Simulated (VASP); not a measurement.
Here is a VASP 6.6.1 calculation.

File POSCAR:

```
InSb
1.0
   -0.0264861229      3.2847136125      3.3111997354
    3.2847136125     -0.0264861229      3.3111997354
    3.2582274895      3.2582274895      0.0000000000
In Sb
1 1
Direct
   -0.0012502682     -0.0012502682      0.0012502682
    0.2512502682      0.2512502682      0.2487497318
```

File INCAR.step1:

```
PREC = Accurate
ENCUT = 550
ISMEAR = 0
SIGMA = 0.01
LREAL = False
LASPH = True
NELM = 120
NBANDS = 16
GGA = PE
ALGO = Normal
EDIFF = 1E-5
LWAVE = True
LCHARG = False
GGA_COMPAT = False
```

Contents of INCAR.step2:

```
PREC = Accurate
ENCUT = 550
EDIFF = 1E-6
ISMEAR = 0
SIGMA = 0.01
LREAL = False
LASPH = True
NELM = 120
ALGO = Normal
ISIF = 2
LWAVE = False
LCHARG = False
METAGGA = R2SCAN
LMIXTAU = True
NBANDS = 16
ISTART = 1
GGA_COMPAT = False
```

Contents of KPOINTS:

```
regular mesh
0
Gamma
  10 10 10
```

Potentials or basis: VASP PAW PBE potentials, release 64 (In_d, Sb).

The run is started by

```sh
$ cat potpaw_PBE.64/In_d/POTCAR potpaw_PBE.64/Sb/POTCAR > POTCAR
$ cp INCAR.step1 INCAR
$ mpirun -np 1 vasp_std > vasp.out
$ cp INCAR.step2 INCAR
$ mpirun -np 1 vasp_std > vasp.out
```

Predict the pressure.

-0.6 GPa.

Estimate the band gap on the k mesh.

0.08 eV.

Forces in eV/Å, atoms in the order of the input:
```
In   0.000  0.000 -0.003
Sb   0.000  0.000  0.003
```

Caveat: semilocal functionals underestimate gaps, and a narrow one can read as zero; the PAW data sets were made with another functional, which shifts forces and pressure a little; spin-orbit coupling is left out, which moves the levels of the heavy elements.

The r2SCAN single point behind this (2 atoms in its input) took 15 min of wall time on one MPI rank of virtual AMD Turin. The host was shared, so the time is rough.
